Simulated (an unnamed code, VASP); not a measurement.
## Two plane-wave programs on InSb

```
In Sb
1.0
     0.00000    3.49823    3.23910
     3.49823    0.00000    3.23910
     3.49823    3.49823    0.00000
In Sb
1 1
Direct
  0.00000 0.00000 0.00000
  0.75000 0.75000 0.75000
```

Change from the starting cell: strain +0.080 along x and y, +0.000 along z, atoms carried along.

Alike in both runs: task single point; functional PBE; k mesh 12 × 12 × 12; occupations gaussian, width 0.15 eV; no spin polarisation.

|  | VASP | unnamed code |
| --- | --- | --- |
| version | VASP 6.6.1 | unnamed code |
| potentials or method | VASP PAW PBE potentials, release 64 (In_d, Sb) | scalar-relativistic, plane waves, PAW |
| plane-wave cutoff (eV) | 520 | 420 |
| valence electrons in the cell | 18 | 28 |

```tsv
	VASP	unnamed code	unnamed code less VASP
gap on the k mesh at the Fermi level (eV)	0.19	0.19	0.000
least direct gap on the mesh (eV)	0.29	0.29	0.000
pressure (GPa)	-2.5	-2.5	+0.02
traceless stress, the component that is largest in VASP (GPa)	1.17	1.17	-0.001
```

VASP's potentials hold 18 valence electrons a cell and the unnamed code's 28, so a difference there can come from the potentials and not from the codes.

Spin-orbit coupling is off throughout.

Time and hardware:

- unnamed code: 17 s of wall time on 1 thread of an Intel Xeon Platinum 8488C (Sapphire Rapids), started by `dft run input.yaml --threads 1 --pin off --max-ram 2560MiB --backend cpu --events-out ev --progress --plain --runs-dir out`.

Each run was timed once on a shared host, so it is rough. A run may also have computed things that aren't shown. The unnamed code was a development build. These times show the scale of the cost.
